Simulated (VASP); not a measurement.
Here is a VASP 6.6.1 calculation.

Contents of INCAR:

```
SYSTEM = Te2Mo
PREC = Accurate
ENCUT = 400
EDIFF = 1E-6
ISMEAR = 0
SIGMA = 0.02
LREAL = .FALSE.
LASPH = .TRUE.
NELM = 120
ALGO = Normal
ISIF = 2
LWAVE = .FALSE.
LCHARG = .FALSE.
LDIPOL = .TRUE.
IDIPOL = 3
DIPOL = 0.5 0.5 0.500
GGA = PE
IVDW = 12
NBANDS = 20
GGA_COMPAT = .FALSE.
NELMDL = -8
```

KPOINTS

```
Automatic mesh
0
G
  9 9 1
  0 0 0
```

POSCAR

```
Te2Mo
1.0
    3.3640000000      0.0000000000      0.0000000000
   -1.6820000000      2.9133094583      0.0000000000
    0.0000000000      0.0000000000     32.0000000000
Mo Te
1 2
Direct
    0.0000000000      0.0000000000      0.5000000000
    0.3333333333      0.6666666667      0.5597187500
    0.3333333333      0.6666666667      0.4402812500
```

Potentials or basis: VASP PAW PBE potentials, release 64 (Mo_sv, Te).

Launch:

```bash
$ cat potpaw_PBE.64/Mo_sv/POTCAR potpaw_PBE.64/Te/POTCAR > POTCAR
$ mpirun -np 1 vasp_std > vasp.out
```

(1) What does it give for the largest force?

(2) What does it give for the band gap on the k mesh?

(3) Predict the dispersion energy per atom.

Answers

(1) 0.487 eV/Å.

(2) 0.86 eV, indirect (least direct gap 1.36 eV).

(3) -0.425 eV.

Caveat: spin-orbit coupling is left out, which moves the levels of the heavy elements.

Cost: the PBE+D3(BJ) single point behind this (3 atoms in its input) took 50 s on one MPI rank of Intel Xeon 6975P-C (Granite Rapids). The host was shared, so the time is rough.
